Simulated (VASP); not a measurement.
A run of VASP 6.6.1:

The input INCAR:

```
PREC = Accurate
ENCUT = 520
EDIFF = 1E-6
ISMEAR = 0
SIGMA = 0.1
LREAL = False
LASPH = True
NELM = 150
ALGO = Normal
ISIF = 2
LWAVE = False
LCHARG = False
ISPIN = 2
MAGMOM = 3 0 0 0 0 0 0 0 0 0
LORBIT = 11
LMAXMIX = 4
GGA = PE
NBANDS = 43
```

KPOINTS

```
Automatic mesh
0
Gamma
  4 4 4
```

The input POSCAR:

```
CoAuC4N4
1.0
    5.9406908224      0.0000000000      0.0000000000
    0.0000000000      5.9406908224      0.0000000000
    0.0000000000      0.0000000000      5.9406908224
Co C Au N
1 4 1 4
Direct
    0.5000000000      0.5000000000      0.5000000000
    0.2018608103      0.2018608103      0.2018608103
    0.2018608103      0.7981391897      0.7981391897
    0.7981391897      0.2018608103      0.7981391897
    0.7981391897      0.7981391897      0.2018608103
    0.0000000000      0.0000000000      0.0000000000
    0.3159190972      0.3159190972      0.3159190972
    0.3159190972      0.6840809028      0.6840809028
    0.6840809028      0.3159190972      0.6840809028
    0.6840809028      0.6840809028      0.3159190972
```

Potentials or basis: VASP PAW PBE potentials, release 64 (Co, C, Au, N).

Command:

```bash
$ cat potpaw_PBE.64/Co/POTCAR potpaw_PBE.64/C/POTCAR potpaw_PBE.64/Au/POTCAR potpaw_PBE.64/N/POTCAR > POTCAR
$ mpirun -np 1 vasp_std > vasp.out
```

Hardware: 1 thread of Intel Xeon 8481C, on a shared host.

Problem. How long does it take, and how much memory?

Solution. Run time: 5.4 min on 1 thread of Intel Xeon 8481C (shared host), peak memory 0.5 GiB. Counts: scf iterations 20, k points 10.
